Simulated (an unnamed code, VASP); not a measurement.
One calculation of Ca3As2, two programs

The input INCAR:

```
SYSTEM = Ca3As2
ALGO     = Normal         ! electronic algorithm
EDIFF    = 1E-7           ! SCF threshold, eV
EDIFFG   = -0.04          ! ionic threshold
ENCUT    = 600            ! plane-wave cutoff, eV
GGA      = PE             ! functional
IBRION   = 2              ! ionic algorithm
ISIF     = 3              ! what is computed and relaxed
ISMEAR   = 0              ! smearing method
LASPH    = .True.         ! aspherical terms in the spheres
LCHARG   = .False.        ! write CHGCAR
LREAL    = .False.        ! projectors in reciprocal space
LWAVE    = .False.        ! write WAVECAR
NELM     = 60             ! most SCF steps
NSW      = 90             ! ionic steps
PREC     = Accurate       ! precision mode
SIGMA    = 0.1            ! smearing width, eV
```

File KPOINTS:

```
k-points
0
Gamma
  6 6 2
  0 0 0
```

File POSCAR:

```
Ca3As2
1.0
    5.2182421200      0.0000000000      0.0000000000
   -2.6091210600      4.5191302400      0.0000000000
    0.0000000000      0.0000000000      8.0273760100
Ca As
3 2
Direct
    0.5000000000      0.0000000000      0.0000000000
    0.0000000000      0.5000000000      0.0000000000
    0.5000000000      0.5000000000      0.0000000000
    0.0000000000      0.0000000000      0.1807863200
    0.0000000000      0.0000000000      0.8192136800
```

Input for the unnamed code:

```yaml
crystal:
  lattice:
    - [5.21824212, 0.0, 0.0]
    - [-2.60912106, 4.51913024, 0.0]
    - [0.0, 0.0, 8.02737601]
  atoms:
    - { symbol: Ca, position: [0.5, 0.0, 0.0] }
    - { symbol: Ca, position: [0.0, 0.5, 0.0] }
    - { symbol: Ca, position: [0.5, 0.5, 0.0] }
    - { symbol: As, position: [0.0, 0.0, 0.18078632] }
    - { symbol: As, position: [0.0, 0.0, 0.81921368] }
basis:
  ecutwfc: 420
kpoints:
  mp_grid: { grid: [6, 6, 2] }
hamiltonian:
  xc: pbe
scf:
  occupations: { method: gaussian, width: 0.1 }
  lower_state_search: "off"
output:
  forces: true
  stress: true
  eigenvalues: true
relax:
  adjacent_minimum: "off"
  f_tol: 0.04
  max_steps: 70
  cell: { stress_tol: 0.4 }
```

Alike in both runs: task relaxation of cell and atoms; functional PBE; k mesh 6 × 6 × 2; occupations gaussian, width 0.1 eV; no spin polarisation.

|  | VASP | unnamed code |
| --- | --- | --- |
| version | VASP 6.6.1 | unnamed code |
| potentials or method | VASP PAW PBE potentials, release 64 (Ca_sv, As), cutoff 600 eV | scalar-relativistic, plane waves, PAW |
| valence electrons in the cell | 40 | 60 |

The unnamed code gave:

- gap on the k mesh at the Fermi level, each at its own relaxed structure (eV): none
- relaxed volume (Å³/atom): 50.43
- relaxed cell length with the largest relative difference (Å): 7.706

**Question.** What did VASP give for the same quantities?

**Answer.** gap on the k mesh at the Fermi level, each at its own relaxed structure (eV): none; relaxed volume (Å³/atom): 49.71; relaxed cell length with the largest relative difference (Å): 7.552.

A gap of «none» marks a metal or a gap that the smearing closes. VASP's potentials hold 40 valence electrons a cell and the unnamed code's 60, so a difference there can come from the potentials and not from the codes.

The k mesh is coarse, so the values compare programs but aren't converged. Noted on VASP's run: the volume moved by over 15 %.

Cost of the runs:

- unnamed code: 43 s of wall time on 1 thread of an Intel Xeon 6975P-C (Granite Rapids), started by `dft run input.yaml --threads 1 --pin off --max-ram 2560MiB --backend cpu --events-out ev --progress --plain --runs-dir out`.

Each run was timed once on a host shared with other jobs, which can slow it. The unnamed code's time covers its whole relaxation, of 10 steps. The unnamed code was a development build.
